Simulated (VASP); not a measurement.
Input of a VASP 6.6.1 run:

INCAR

```
SYSTEM = Er2O
ALGO     = Normal         ! electronic algorithm
EDIFF    = 1E-7           ! SCF threshold, eV
EDIFFG   = -0.01          ! ionic threshold
ENCUT    = 600            ! plane-wave cutoff, eV
GGA      = PE             ! functional
GGA_COMPAT= .FALSE.      
IBRION   = 2              ! ionic algorithm
ISIF     = 3              ! what is computed and relaxed
ISMEAR   = 0              ! smearing method
LASPH    = .TRUE.         ! aspherical terms in the spheres
LCHARG   = .FALSE.        ! write CHGCAR
LMAXMIX  = 6              ! l up to which the mixer works
LREAL    = .FALSE.        ! projectors in reciprocal space
LWAVE    = .FALSE.        ! write WAVECAR
NELM     = 200            ! most SCF steps
NELMIN   = 4            
NSW      = 100            ! ionic steps
PREC     = Accurate       ! precision mode
SIGMA    = 0.1            ! smearing width, eV
```

Contents of KPOINTS:

```
k-points
0
G
  18 18 8
  0 0 0
```

The input POSCAR:

```
Er2O
1.0
    3.4662897914      0.0000000000      0.0000000000
   -1.7331448957      3.0018950163      0.0000000000
    0.0000000000      0.0000000000      5.6496786384
Er O
2 1
Direct
    0.3333333333      0.6666666667      0.2380879528
    0.6666666667      0.3333333333      0.7619120472
    0.0000000000      0.0000000000      0.0000000000
```

Potentials or basis: VASP PAW PBE potentials, release 64 (Er_3, O), 4f in core.

Launch:

```console
$ cat potpaw_PBE.64/Er_3/POTCAR potpaw_PBE.64/O/POTCAR > POTCAR
$ mpirun -np 1 vasp_std > vasp.out
```

(1) What does it give for the band gap on the k mesh?

(2) Predict the relaxed volume.

(3) Estimate the space group after relaxing (to 0.1 Å).

Results:

(1) zero (bands 12 and 13 overlap by 0.78 eV).

(2) 19.73 Å³/atom.

(3) P-3m1 (No. 164).

Caveat: spin-orbit coupling is left out, which moves the levels of the heavy elements; the 4f electrons are frozen in the core, so they carry no moment and show no levels; the run has no spin polarisation.

The PBE cell relaxation behind this (3 atoms in its input) took 14 min of wall time on one MPI rank of Intel Xeon Platinum 8488C (Sapphire Rapids). The host was shared with other jobs, which can slow a run.
